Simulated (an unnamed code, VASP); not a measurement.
One calculation of TaW5, two programs

```
Ta W
1.0
     3.19259    0.00000    0.00000
     0.00000    3.19259    0.00000
     0.00000    0.00000    9.64531
Ta W
1 5
Direct
  0.50000 0.50000 0.50000
  0.00000 0.00000 0.00000
  0.50000 0.50000 0.16529
  0.00000 0.00000 0.32844
  0.00000 0.00000 0.67156
  0.50000 0.50000 0.83471
```

Alike in both runs: task relaxation of cell and atoms; functional PBE; k mesh 12 × 12 × 4; occupations gaussian, width 0.1 eV; no spin polarisation.

|  | VASP | unnamed code |
| --- | --- | --- |
| version | VASP 6.6.1 | unnamed code |
| potentials or method | VASP PAW PBE potentials, release 64 (Ta_pv, W_sv) | scalar-relativistic, plane waves, PAW |
| plane-wave cutoff (eV) | 500 | 420 |
| valence electrons in the cell | 81 | 83 |

```csv
,VASP,unnamed code,unnamed code less VASP
"gap on the k mesh at the Fermi level, each at its own relaxed structure (eV)",none,none,-
relaxed volume (Å³/atom),16.45,16.43,-0.022
relaxed length of the cell vector where the two differ most in proportion (Å),3.200,3.198,-0.0016
```

A gap of «none» marks a metal or a gap that the smearing closes. VASP's potentials hold 81 valence electrons a cell and the unnamed code's 83, so a difference there can come from the potentials and not from the codes.

Spin-orbit coupling is off throughout.

Run times:

|  | VASP | unnamed code |
| --- | --- | --- |
| wall time | not given | 165 s |
| run on | 1 core | 1 thread |
| processor | AMD EPYC 9R45 (Zen 5) | Intel Xeon at 2.5 GHz (Skylake/Cascade Lake) |
| launch command | `mpirun -np 1 vasp_std > vasp.out` | `dft run input.yaml --threads 1 --pin off --max-ram 2560MiB --backend cpu --events-out ev --progress --plain --runs-dir out` |

Each run was timed once on a host shared with other jobs, which can slow it. The unnamed code's time covers its whole relaxation, of 4 steps. The unnamed code was a development build.
